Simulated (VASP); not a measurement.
Set up this calculation in VASP 6.6.1, as the native input.

```yaml
Task: relaxation of cell and atoms
Functional: PBE
Potentials_or_basis: VASP PAW PBE potentials, release 64 (In_d, Te, O)
Cutoff: 600 eV
k_mesh: 3 × 3 × 2
Occupations: gaussian, width 0.15 eV
Spin: no spin polarisation
Dipole_correction: no
Further_INCAR_settings: ALGO = Normal; EDIFF = 1e-06; IBRION = 2; EDIFFG = -0.08; NSW = 36; ISIF = 3
```

The structure of In2Te2O lies in POSCAR:

```
In2Te2O
1.0
    4.9525077400      0.0000000000      0.0000000000
   -2.4762538700      4.2889975200      0.0000000000
    0.0000000000      0.0000000000      6.2575893500
In Te O
2 2 1
Direct
    0.0000000000      0.0000000000      0.7479326800
    0.0000000000      0.0000000000      0.2520673200
    0.3333333300      0.6666666700      0.3954114400
    0.6666666700      0.3333333300      0.6045885600
    0.0000000000      0.0000000000      0.0000000000
```

The cell was generated, and may not be a known phase.

One way to write it, as run:

INCAR

```
PREC = Accurate ; ENCUT = 600
EDIFF = 1E-6 ; ISMEAR = 0
SIGMA = 0.15 ; LREAL = False
LASPH = True ; NELM = 80
ALGO = Normal ; ISIF = 3
LWAVE = False ; LCHARG = False
GGA = PE ; IBRION = 2
NSW = 36 ; EDIFFG = -0.08
```

KPOINTS

```
Automatic mesh
0
Gamma
  3 3 2
```

Potentials or basis: VASP PAW PBE potentials, release 64 (In_d, Te, O).

Command:

```console
$ cat potpaw_PBE.64/In_d/POTCAR potpaw_PBE.64/Te/POTCAR potpaw_PBE.64/O/POTCAR > POTCAR
$ mpirun -np 1 vasp_std > vasp.out
```

It gave:

- Relaxed volume: 32.04 Å³/atom
- Relaxed cell: a = 4.569 Å, b = 4.569 Å, c = 8.861 Å, α = 90.00°, β = 90.00°, γ = 120.00°
- Space group after relaxing (to 0.1 Å): P-3m1 (No. 164)
- Pressure after relaxing: 0.2 GPa
- Largest force after relaxing: 0.063 eV/Å
- Band gap on the k mesh: 0.41 eV (least direct gap 0.47 eV)

Caveat: the k points lie up to 0.53 Å⁻¹ apart in the final cell; the volume moved by over 15 % at a fixed basis, so the end points are rough; semilocal functionals underestimate gaps, and a narrow one can read as zero; spin-orbit coupling is left out, which moves the levels of the heavy elements; the relaxation stopped at a loose force limit of 0.08 eV/Å, so its end isn't a converged minimum.

Wall time 28 min on 1 thread of Intel Xeon 8259CL, with other jobs on the host, peak memory 0.27 GiB.
